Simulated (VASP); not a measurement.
Wanted: the native input for a VASP 6.6.1 run.

* Task: relaxation of shape and atoms at fixed volume
* Functional: PBE
* Potentials or basis: VASP PAW PBE potentials, release 64 (Sn_d, O)
* Cutoff: 600 eV
* k mesh: 10 × 10 × 10
* Occupations: gaussian, width 0.02 eV
* Spin: no spin polarisation
* Dipole correction: no
* Further INCAR settings: ALGO = Normal; EDIFF = 1e-06; IBRION = 2; EDIFFG = -0.01; NSW = 50; ISIF = 4

The structure of SnO2 lies in POSCAR:

```
SnO2
1.0
   -1.9587804189      1.9587804189      4.8785908527
    1.9587804189     -1.9587804189      4.8785908527
    1.9587804189      1.9587804189     -4.8785908527
Sn O
2 4
Direct
    0.7500000000      0.2500000000      0.5000000000
    0.0000000000      0.0000000000      0.0000000000
    0.7914390630      0.7914390630      0.0000000000
    0.9585609370      0.4585609370      0.5000000000
    0.2085609370      0.2085609370      0.0000000000
    0.5414390630      0.0414390630      0.5000000000
```

One way to write it, as run:

INCAR

```
SYSTEM = SnO2
PREC     = Accurate       ! precision mode
ENCUT    = 600            ! plane-wave cutoff, eV
EDIFF    = 1E-6           ! SCF threshold, eV
ISMEAR   = 0              ! smearing method
SIGMA    = 0.02           ! smearing width, eV
LREAL    = .FALSE.        ! projectors in reciprocal space
LASPH    = .TRUE.         ! aspherical terms in the spheres
NELM     = 100            ! most SCF steps
ALGO     = Normal         ! electronic algorithm
ISIF     = 4              ! what is computed and relaxed
LWAVE    = .FALSE.        ! write WAVECAR
LCHARG   = .FALSE.        ! write CHGCAR
GGA      = PE             ! functional
IBRION   = 2              ! ionic algorithm
NSW      = 50             ! ionic steps
EDIFFG   = -0.01          ! ionic threshold
```

KPOINTS

```
regular mesh
0
G
  10 10 10
  0 0 0
```

Potentials or basis: VASP PAW PBE potentials, release 64 (Sn_d, O).

The run is started by

```console
$ cat potpaw_PBE.64/Sn_d/POTCAR potpaw_PBE.64/O/POTCAR > POTCAR
$ mpirun -np 1 vasp_std > vasp.out
```

It gave:

```json
{
  "Energy gained by relaxing": "2.7 meV/atom",
  "Ionic steps": "9",
  "Pressure after relaxing": "22.7 GPa",
  "Band gap on the k mesh": "2.34 eV (least direct gap 3.01 eV)"
}
```

Caveat: spin-orbit coupling is left out, which moves the levels of the heavy elements.

Wall time 60 min on 1 thread of Intel Xeon 8259CL (shared host), peak memory 0.47 GiB.
